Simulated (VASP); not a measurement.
Set up this calculation in VASP 6.6.1, as the native input.

```
Task                   : single point
Functional             : PBE
Potentials or basis    : VASP PAW PBE potentials, release 64 (Pb_d, S)
Cutoff                 : 500 eV
k mesh                 : 8 × 8 × 8
Occupations            : gaussian, width 0.01 eV
Spin                   : no spin polarisation
Dipole correction      : no
Further INCAR settings : ALGO = Normal; EDIFF = 1e-06; NBANDS = 17
```

The structure of PbS lies in POSCAR:

```
PbS
1.0
   -0.0260495192      3.0084722725      3.0345217917
    3.0084722725     -0.0260495192      3.0345217917
    2.9824227533      2.9824227533      0.0000000000
Pb S
1 1
Direct
    0.0000000000      0.0000000000      0.0000000000
    0.5000000000      0.5000000000      0.5000000000
```

One way to write it, as run:

INCAR

```
PREC = Accurate
ENCUT = 500
EDIFF = 1E-6
ISMEAR = 0
SIGMA = 0.01
LREAL = False
LASPH = True
NELM = 120
ALGO = Normal
ISIF = 2
LWAVE = False
LCHARG = False
GGA = PE
NBANDS = 17
GGA_COMPAT = False
```

KPOINTS

```
Automatic mesh
0
Gamma
  8 8 8
```

Potentials or basis: VASP PAW PBE potentials, release 64 (Pb_d, S).

Command:

```sh
$ cat potpaw_PBE.64/Pb_d/POTCAR potpaw_PBE.64/S/POTCAR > POTCAR
$ mpirun -np 1 vasp_std > vasp.out
```

Results of the run:

```
Pressure               : -0.7 GPa
Band gap on the k mesh : 0.46 eV (least direct gap 0.53 eV)
```

Caveat: spin-orbit coupling is left out, which moves the levels of the heavy elements.

It took 59 s on 1 thread of Intel Xeon 8481C, with other jobs on the host, peak memory 0.23 GiB.
